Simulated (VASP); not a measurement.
A run of VASP 6.6.1:

INCAR

```
PREC = Accurate
ENCUT = 520
EDIFF = 1E-6
ISMEAR = 0
SIGMA = 0.1
LREAL = False
LASPH = True
NELM = 150
ALGO = Normal
ISIF = 2
LWAVE = False
LCHARG = False
ISPIN = 2
MAGMOM = 1 1 1 0 0 0 0
LORBIT = 11
LMAXMIX = 4
GGA = PE
NBANDS = 38
```

The input KPOINTS:

```
Automatic mesh
0
Gamma
  6 6 4
```

POSCAR

```
Ta3Si3N
1.0
    5.2361449887      0.0000000000      0.0000000000
   -2.6180724943      4.5346345781      0.0000000000
    0.0000000000      0.0000000000      5.2112846204
Ta Si N
3 3 1
Direct
    0.5000000000      0.0000000000      0.0000000000
    0.0000000000      0.5000000000      0.0000000000
    0.5000000000      0.5000000000      0.0000000000
    0.5000000000      0.0000000000      0.5000000000
    0.0000000000      0.5000000000      0.5000000000
    0.5000000000      0.5000000000      0.5000000000
    0.0000000000      0.0000000000      0.0000000000
```

Potentials or basis: VASP PAW PBE potentials, release 64 (Ta_pv, Si, N).

Run with:

```bash
$ cat potpaw_PBE.64/Ta_pv/POTCAR potpaw_PBE.64/Si/POTCAR potpaw_PBE.64/N/POTCAR > POTCAR
$ mpirun -np 1 vasp_std > vasp.out
```

Hardware: 1 thread of Intel Xeon 8481C, with other jobs on the host.

Question: Estimate the wall time of this run.

Answer: It took 3.7 min on 1 thread of Intel Xeon 8481C, on a shared host, peak memory 0.37 GiB. Counts: scf iterations 17, k points 21.
